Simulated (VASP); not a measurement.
Wanted: the native input for a VASP 6.6.1 run.

* Task: single point
* Functional: PBEsol
* Potentials or basis: VASP PAW PBE potentials, release 64 (Mo_sv)
* Cutoff: 520 eV
* k mesh: 24 × 24 × 24
* Occupations: gaussian, width 0.15 eV
* Spin: no spin polarisation
* Dipole correction: no
* Further INCAR settings: ALGO = Fast; EDIFF = 1e-07; NBANDS = 21

The structure of Mo lies in POSCAR:

```
Mo
1.0
    2.7423354246      0.0000000000      0.0000000000
    1.3711677123     -2.3749321434     -2.4920710754
    1.3711677123      2.3749321434     -2.4920710754
Mo
2
Direct
    0.8411631735      0.2500000000      0.2500000000
    0.1588368265      0.7500000000      0.7500000000
```

The input as run:

INCAR

```
SYSTEM = Mo
  ALGO = Fast
  EDIFF = 1E-7
  ENCUT = 520
  GGA = PS
  ISIF = 2
  ISMEAR = 0
  LASPH = .True.
  LCHARG = .True.
  LELF = .True.
  LREAL = .False.
  LVHAR = .True.
  LWAVE = .False.
  NBANDS = 21
  NELM = 100
  PREC = Accurate
  SIGMA = 0.15
```

KPOINTS

```
k-points
0
Gamma
  24 24 24
  0 0 0
```

Potentials or basis: VASP PAW PBE potentials, release 64 (Mo_sv).

The run is started by

```console
$ cat potpaw_PBE.64/Mo_sv/POTCAR > POTCAR
$ mpirun -np 1 vasp_std > vasp.out
```

It gave:

- Pressure: 2.7 GPa
- Largest force: 0.009 eV/Å
- Band gap on the k mesh: zero (bands 14 and 15 overlap by 1.87 eV)

Caveat: the stress differs along the axes, from -6 to 13 GPa; the PAW data sets were made with another functional, which shifts forces and pressure a little.

Wall time 8.7 min on 1 thread of Intel(R) Xeon(R) 6975P-C (Granite Rapids), on a shared host, peak memory 1 GiB.
